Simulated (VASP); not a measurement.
# HPt3 in VASP: a series of runs

HPt3 is run at these levels: PBEsol; tasks: relaxation of the atoms.

All numbers are computed with VASP 6.6.1; they aren't measurements. Logs are shortened: lines on timing, memory, paths and dates and some standing lists are left out, and cuts for length are marked.

### 1 The cell of the first run

The cell holds a slab with vacuum, 4 atoms: a = 2.770 Å, b = 2.770 Å, c = 20.052 Å, α = 90.00°, β = 90.00°, γ = 120.00°.

### 2 Relaxation of the atoms, PBEsol

INCAR

```
SYSTEM = HPt3
PREC = Accurate
ENCUT = 520
EDIFF = 1E-6
ISMEAR = 0
SIGMA = 0.1
LREAL = .FALSE.
LASPH = .TRUE.
NELM = 80
ALGO = Normal
ISIF = 2
LWAVE = .FALSE.
LCHARG = .FALSE.
LDIPOL = .TRUE.
IDIPOL = 3
DIPOL = 0.5 0.5 0.362
GGA = PS
IBRION = 2
NSW = 36
EDIFFG = -0.025
```

KPOINTS

```
Automatic mesh
0
G
  12 12 1
  0 0 0
```

POSCAR

```
HPt3
1.0
    2.7704873139      0.0000000000      0.0000000000
   -1.3852436569      2.3993123947      0.0000000000
    0.0000000000      0.0000000000     20.0517698534
Pt H
3 1
Selective dynamics
Direct
    0.6666666667      0.3333333333      0.1994836381  F F F
    0.3333333333      0.6666666667      0.3129860846  F F F
    0.0000000000      0.0000000000      0.4264845406  F F F
    0.0000000000      0.0000000000      0.5102676686  F F T
```

Potentials or basis: VASP PAW PBE potentials, release 64 (Pt, H).

Started as:

```
cat potpaw_PBE.64/Pt/POTCAR potpaw_PBE.64/H/POTCAR > POTCAR
mpirun -np 1 vasp_std > vasp.out
```

OUTCAR:

```text
SYSTEM = HPt3
   PREC = Accurate
   ENCUT = 520
   EDIFF = 1E-6
   ISMEAR = 0
   LREAL = .FALSE.
   LASPH = .TRUE.
   NELM = 80
   ISIF = 2
   GGA = PS
   IBRION = 2
   NSW = 36
   EDIFFG = -0.025

 ion  position               nearest neighbor table
   1  0.667  0.333  0.199-   2 2.78   2 2.78   2 2.78
   2  0.333  0.667  0.313-   3 2.78   3 2.78   3 2.78   1 2.78   1 2.78   1 2.78
   3  0.000  0.000  0.426-   4 1.68   2 2.78   2 2.78   2 2.78
   4  0.000  0.000  0.510-   3 1.68

  LATTYP: Found a hexagonal cell.
 ALAT       =     2.7704873139
 C/A-ratio  =     7.2376327994

  Lattice vectors:

 A1 = (   2.7704873139,   0.0000000000,   0.0000000000)
 A2 = (  -1.3852436569,   2.3993123947,   0.0000000000)
 A3 = (   0.0000000000,   0.0000000000,  20.0517698534)

Analysis of symmetry for initial positions (statically):
=====================================================================
 Subroutine PRICEL returns:
 Original cell was already a primitive cell.

 Routine SETGRP: Setting up the symmetry group for a
 hexagonal supercell.

 Subroutine GETGRP returns: Found  6 space group operations
 (whereof  6 operations were pure point group operations)
 out of a pool of 24 trial point group operations.

The static configuration has the point symmetry C_3v.

Analysis of symmetry for dynamics (positions and initial velocities):
=====================================================================
 Subroutine PRICEL returns:
 Original cell was already a primitive cell.

 Routine SETGRP: Setting up the symmetry group for a
 hexagonal supercell.

 Subroutine GETGRP returns: Found  6 space group operations
 (whereof  6 operations were pure point group operations)
 out of a pool of 24 trial point group operations.

The dynamic configuration has the point symmetry C_3v.

Analysis of constrained symmetry for selective dynamics:
=====================================================================
 Subroutine PRICEL returns:
 Original cell was already a primitive cell.

 Routine SETGRP: Setting up the symmetry group for a
 hexagonal supercell.

 Subroutine GETGRP returns: Found  6 space group operations
 (whereof  6 operations were pure point group operations)
 out of a pool of 24 trial point group operations.

The constrained configuration has the point symmetry C_3v.

 Subroutine INISYM returns: Found  6 space group operations
 (whereof  6 operations are pure point group operations),
 and found     1 'primitive' translations

----------------------------------------------------------------------------------------

                                     Primitive cell

  volume of cell :     133.2894

  direct lattice vectors                    reciprocal lattice vectors
     2.770487314  0.000000000  0.000000000     0.360947330  0.208393038  0.000000000
    -1.385243657  2.399312395  0.000000000     0.000000000  0.416786077  0.000000000
     0.000000000  0.000000000 20.051769853     0.000000000  0.000000000  0.049870910

  length of vectors
     2.770487314  2.770487314 20.051769853     0.416786077  0.416786077  0.049870910

  position of ions in fractional coordinates (direct lattice)
     0.666666667  0.333333333  0.199483638
     0.333333333  0.666666667  0.312986085
     0.000000000  0.000000000  0.426484541
     0.000000000  0.000000000  0.510267669

  ion indices of the primitive-cell ions
   primitive index   ion index
                 1           1
                 2           2
                 3           3
                 4           4

----------------------------------------------------------------------------------------

 KPOINTS: Automatic mesh

Automatic generation of k-mesh.
 Grid dimensions read from file:
 generate k-points for:   12   12    1

 Generating k-lattice:

  Cartesian coordinates                     Fractional coordinates (reciprocal lattice)
     0.030078944  0.017366087  0.000000000     0.083333333 -0.000000000  0.000000000
     0.000000000  0.034732173  0.000000000     0.000000000  0.083333333  0.000000000
     0.000000000  0.000000000  0.049870910     0.000000000  0.000000000  1.000000000

  Length of vectors
     0.034732173  0.034732173  0.049870910

  Shift w.r.t. Gamma in fractional coordinates (k-lattice)
     0.000000000  0.000000000  0.000000000

 Subroutine IBZKPT returns following result:
 ===========================================

 Found     19 irreducible k-points:

 Following reciprocal coordinates:
            Coordinates               Weight
  0.000000  0.000000  0.000000      1.000000
  0.083333  0.000000  0.000000      6.000000
  0.166667  0.000000  0.000000      6.000000
  0.250000 -0.000000  0.000000      6.000000
  0.333333 -0.000000  0.000000      6.000000
  0.416667 -0.000000  0.000000      6.000000
[... 11 lines left out ...]
  0.333333  0.250000  0.000000     12.000000
  0.333333  0.333333  0.000000      2.000000
   k-points           NKPTS =     19   k-points in BZ     NKDIM =     19   number of bands    NBANDS=     19
   number of dos      NEDOS =    301   number of ions     NIONS =      4
   total plane-waves  NPLWV =  86400
   dimension x,y,z NGX =    24 NGY =   24 NGZ =  150
   dimension x,y,z NGXF=    48 NGYF=   48 NGZF=  300
   ions per type =               3   1
   NGX,Y,Z   is equivalent  to a cutoff of  14.40, 14.40, 12.44 a.u.
   NGXF,Y,Z  is equivalent  to a cutoff of  28.80, 28.80, 24.87 a.u.
 SYSTEM =  HPt3
   PREC   = accura    normal or accurate (medium, high low for compatibility)
   ISTART =      0    job   : 0-new  1-cont  2-samecut
   ICHARG =      2    charge: 1-file 2-atom 10-const
   ISPIN  =      1    spin polarized calculation?
   LNONCOLLINEAR =      F non collinear calculations
   LSORBIT =      F    spin-orbit coupling
   LASPH  =      T    aspherical Exc in radial PAW
   ENCUT  =  520.0 eV  38.22 Ry    6.18 a.u.   5.15  5.15 37.28*2*pi/ulx,y,z
   NELM   =     80;   NELMIN=  2; NELMDL= -5     # of ELM steps
   EDIFF  = 0.1E-05   stopping-criterion for ELM
   LREAL  =      F    real-space projection
   EDIFFG = -.3E-01   stopping-criterion for IOM
   NSW    =     36    number of steps for IOM
   IBRION =      2    ionic relax: 0-MD 1-quasi-New 2-CG
   NFREE  =      1    steps in history (QN), initial steepest desc. (CG)
   ISIF   =      2    stress and relaxation
   ISYM   =      2    0-nonsym 1-usesym 2-fastsym
   POTIM  = 0.5000    time-step for ionic-motion
   TEBEG  =    0.0;   TEEND  =   0.0 temperature during run
   PSTRESS=    0.0 pullay stress
   NELECT =      31.0000    total number of electrons
   NUPDOWN=      -1.0000    fix difference up-down
   EMIN   =  10.00;   EMAX   =-10.00  energy-range for DOS
   EFERMI =   0.00;   METHOD = LEGACY
   ISMEAR =     0;   SIGMA  =   0.10  broadening in eV -4-tet -1-fermi 0-gaus
   EFERMI_NEDOS =   21; number of points for ismear=-14 and -15
   IALGO  =     38    algorithm
   IMIX   =      4    mixing-type and parameters
     AMIX     =   0.40;   BMIX     =  1.00
     AMIX_MAG =   1.60;   BMIX_MAG =  1.00
  volume/ion in A,a.u.               =      33.32       224.87
  Fermi-wavevector in a.u.,A,eV,Ry     =   1.006770  1.902519 13.790666  1.013585
  Thomas-Fermi vector in A             =   2.139533
   LORBIT       =      0    0 simple, 1 ext, 2 COOP (PROOUT), +10 PAW based schemes
   GGA     = PS    functional components
   LHFCALC =     F    Hartree Fock is set to
   AEXX    =    0.0000 exact exchange contribution
   IVDW    =     0    specifies the selected vdW correction
   LEPSILON=     F    determine dielectric tensor
   LRPA    =     F    only Hartree local field effects (RPA)
 conjugate gradient relaxation of ions
 non-spin polarized calculation
 Gauss-broadening in eV      SIGMA  =   0.10
  energy-cutoff  :      520.00
  volume of cell :      133.29
 maximum number of plane-waves:      3614
 NGX is ok and might be reduce to    24

 dipolmoment           0.000000      0.000000      0.030858 electrons x Angstroem

--------------------------------------- Ionic step        1  -------------------------------------------

 number of electron      31.0000004 magnetization

 Free energy of the ion-electron system (eV)
  ---------------------------------------------------
  ext. energy  EPLUGINS =         0.00000000
  ---------------------------------------------------
  free energy    TOTEN  =       -23.09699411 eV

  energy without entropy =      -23.06842671  energy(sigma->0) =      -23.08271041

------------------------ aborting loop because EDIFF is reached ----------------------------------------

  FORCE on cell =-STRESS in cart. coord.  units (eV):
  Direction    XX          YY          ZZ          XY          YZ          ZX
  --------------------------------------------------------------------------------------
  -------------------------------------------------------------------------------------
  Total       -4.2379573     -4.2379573     -2.5657350     -0.0000000      0.0000000     -0.0000000
  in kB      -50.9414710    -50.9414710    -30.8408762     -0.0000000      0.0000000     -0.0000000
  external PRESSURE =     -44.2412727 kB  Pullay stress =       0.0000000 kB
[... 61 lines left out ...]
  energy  without entropy=      -23.1685601263  energy(sigma->0) =      -23.18271881

--------------------------------------- Ionic step        3  -------------------------------------------

 number of electron      31.0000004 magnetization

 dipolmoment           0.000000      0.000000     -0.032074 electrons x Angstroem

 Free energy of the ion-electron system (eV)
  ---------------------------------------------------
  ext. energy  EPLUGINS =         0.00000000
  ---------------------------------------------------
  free energy    TOTEN  =       -23.21086962 eV

  energy without entropy =      -23.18272761  energy(sigma->0) =      -23.19679862

 E-fermi :   0.3364     XC(G=0):  -5.7245

 val. band max:        0.3286523746   @ k =   0.4167   0.1667   0.0000
 cond. band min:       0.3776611495   @ k =   0.0833   0.0833   0.0000
 fundamental gap:      0.0490087749
 Fermi energy:         0.3363801451

 k-point     1 :       0.0000    0.0000    0.0000
  band No.  band energies     occupation
      1      -9.1728      2.00000
      2      -7.4535      2.00000
      3      -6.7677      2.00000
      4      -5.7709      2.00000
      5      -3.3004      2.00000
      6      -3.2362      2.00000
[... 11 lines left out ...]
     18       0.2254      1.88357
     19       0.4342      0.16668
[... 381 lines left out ...]
      5      -4.1700      2.00000
      6      -3.3434      2.00000
[... 11 lines left out ...]
     18       5.5158      0.00000
     19       5.9417      0.00000

------------------------ aborting loop because EDIFF is reached ----------------------------------------

 vacuum level on the upper side and lower side of the slab       (xc-potential included)        -0.434         0.416

  FORCE on cell =-STRESS in cart. coord.  units (eV):
  Direction    XX          YY          ZZ          XY          YZ          ZX
  --------------------------------------------------------------------------------------
  -------------------------------------------------------------------------------------
  Total       -4.1613599     -4.1613599      0.5872555     -0.0000000      0.0000000     -0.0000000
  in kB      -50.0207490    -50.0207490      7.0589804     -0.0000000      0.0000000     -0.0000000
  external PRESSURE =     -30.9941725 kB  Pullay stress =       0.0000000 kB

 VOLUME and BASIS-vectors are now :
 -----------------------------------------------------------------------------
  energy-cutoff  :      520.00
  volume of cell :      133.29
      direct lattice vectors                 reciprocal lattice vectors
     2.770487314  0.000000000  0.000000000     0.360947330  0.208393038  0.000000000
    -1.385243657  2.399312395  0.000000000     0.000000000  0.416786077  0.000000000
     0.000000000  0.000000000 20.051769853     0.000000000  0.000000000  0.049870910
[... 10 lines left out ...]
  FREE ENERGIE OF THE ION-ELECTRON SYSTEM (eV)
  ---------------------------------------------------
  free  energy   TOTEN  =       -23.2108696203 eV

  energy  without entropy=      -23.1827276123  energy(sigma->0) =      -23.19679862

 reached required accuracy - stopping structural energy minimisation

 vacuum level on the upper side and lower side of the slab         5.241         6.112
```

Wall time 86 s (1 thread of Intel Xeon Platinum 8488C (Sapphire Rapids), shared host); peak memory 0.31 GiB.

Results:

```
Free energy               : -23.2109 eV
Energy gained by relaxing : 28.5 meV/atom
Ionic steps               : 3
Band gap on the k mesh    : zero (an odd number of electrons rules out a gap without spin polarisation)
```

The path:
| step | energy change (eV) | largest force on free atoms (eV/Å) | pressure (GPa) |
| --- | --- | --- | --- |
| 1 | 0.0000 | 1.6935 | -4.42 |
| 2 | -0.0999 | 0.6780 | -3.61 |
| 3 | -0.1139 | 0.0209 | -3.10 |

Final structure:
```xyz
4
Lattice="2.7705 0.0000 0.0000 -1.3852 2.3993 0.0000 0.0000 0.0000 20.0518" Properties=species:S:1:pos:R:3 pbc="T T T"
Pt    1.3852    0.7998    4.0000
Pt    0.0000    1.5995    6.2759
Pt    0.0000    0.0000    8.5518
H     0.0000    0.0000   10.1090
```

Caveat: the highest band is partly filled, so the run has too few bands; the PAW data sets were made with another functional, which shifts forces and pressure a little; spin-orbit coupling is left out, which moves the levels of the heavy elements.

### 3 Relaxation of the atoms, PBEsol

INCAR

```
SYSTEM = HPt3
  PREC = Accurate
  ENCUT = 520
  EDIFF = 1E-7
  ISMEAR = 0
  SIGMA = 0.1
  LREAL = .False.
  LASPH = .True.
  NELM = 60
  ALGO = Normal
  ISIF = 2
  LWAVE = .False.
  LCHARG = .False.
  LDIPOL = .True.
  IDIPOL = 3
  DIPOL = 0.5 0.5 0.346
  GGA = PS
  IBRION = 2
  NSW = 36
  EDIFFG = -0.025
```

KPOINTS

```
Automatic mesh
0
Gamma
  12 12 1
  0 0 0
```

Edit POSCAR of step 2 so:

```diff
@@ -12,2 +12,2 @@
     0.0000000000      0.0000000000      0.4264845406  F F F
-    0.0000000000      0.0000000000      0.5102676686  F F T
+    0.3333333333      0.6666666667      0.4454805238  F F T
```

Potentials or basis: VASP PAW PBE potentials, release 64 (Pt, H).

Started as:

```
cat potpaw_PBE.64/Pt/POTCAR potpaw_PBE.64/H/POTCAR > POTCAR
mpirun -np 1 vasp_std > vasp.out
```

Wall time 4 min (1 thread of Intel Xeon Platinum 8488C (Sapphire Rapids), shared host); peak memory 0.31 GiB.

The run converged. Its results:

```
Free energy               : -23.1779 eV
Energy gained by relaxing : 175.0 meV/atom
Ionic steps               : 6
Band gap on the k mesh    : zero (an odd number of electrons rules out a gap without spin polarisation)
```

The path:
| step | energy change (eV) | largest force on free atoms (eV/Å) | pressure (GPa) |
| --- | --- | --- | --- |
| 1 | 0.0000 | 1.9134 | 3.09 |
| 2 | -0.1758 | 1.8725 | 2.34 |
| 3 | -0.5977 | 1.0136 | -0.14 |
| 4 | -0.3894 | 1.6133 | -4.09 |
| 5 | -0.6994 | 0.0863 | -1.95 |
| 6 | -0.7001 | 0.0032 | -1.82 |

Final structure:
```cif
data_structure
_symmetry_space_group_name_H-M 'P 1'
_symmetry_Int_Tables_number 1
_cell_length_a 2.7705
_cell_length_b 2.7705
_cell_length_c 20.0518
_cell_angle_alpha 90.000
_cell_angle_beta 90.000
_cell_angle_gamma 120.000
_cell_volume 133.29
loop_
_atom_site_label
_atom_site_type_symbol
_atom_site_fract_x
_atom_site_fract_y
_atom_site_fract_z
_atom_site_occupancy
Pt1 Pt 0.66667 0.33333 0.19948 1
Pt2 Pt 0.33333 0.66667 0.31299 1
Pt3 Pt 0.00000 0.00000 0.42648 1
H1 H 0.33333 0.66667 0.47372 1
```

Levels at points of the mesh, in eV from the Fermi level:
```csv
k point,band 11,band 12,band 13,band 14,band 15,band 16,band 17,band 18,band 19
"(0.00, 0.00, 0.00)",-3.06,-2.84,-1.62,-1.62,-0.99,-0.99,-0.08,-0.08,0.13
"(0.50, 0.00, 0.00)",-0.48,-0.32,-0.13,-0.02,0.31,0.64,2.27,2.78,4.20
```

Caveat: the highest band is partly filled, so the run has too few bands; the PAW data sets were made with another functional, which shifts forces and pressure a little; spin-orbit coupling is left out, which moves the levels of the heavy elements.

The gap in the log of VASP goes by the Fermi energy; the results here count the filled bands.